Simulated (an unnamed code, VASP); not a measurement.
## Ga2S: VASP beside the unnamed code

```
Ga S
1.0
     5.05686    0.00000    0.00000
    -2.52843    4.37937    0.00000
     0.00000    0.00000    2.52596
Ga S
2 1
Direct
  0.33333 0.66667 0.50000
  0.66667 0.33333 0.50000
  0.00000 0.00000 0.50000
```

Alike in both runs: functional PBE; k mesh 12 × 12 × 18; occupations gaussian, width 0.1 eV; no spin polarisation.

The unnamed code relaxed the structure, and its values are those at the end. VASP's run is a single point on that final structure, the one shown.

```csv
,VASP,unnamed code
version,VASP 6.6.1,unnamed code
potentials or method,"VASP PAW PBE potentials, release 64 (Ga_d, S)","scalar-relativistic, plane waves, PAW"
plane-wave cutoff (eV),520,420
valence electrons in the cell,32,32
```

|  | VASP | unnamed code | unnamed code less VASP |
| --- | --- | --- | --- |
| gap on the k mesh at the Fermi level (eV) | none | none | - |
| pressure (GPa) | 0.1 | 0.0 | -0.08 |

A gap of «none» marks a metal or a gap that the smearing closes.

Time and hardware:

- unnamed code: 66 s of wall time on 1 thread of an Intel Xeon Platinum 8488C (Sapphire Rapids), started by `dft run input.yaml --threads 1 --pin off --max-ram 2048MiB --backend cpu --events-out ev --progress --plain --runs-dir out`.

Each run was timed once on a host shared with other jobs, which can slow it. The unnamed code's time covers its whole relaxation, of 7 steps. The unnamed code was a development build. These times show the scale of the cost.
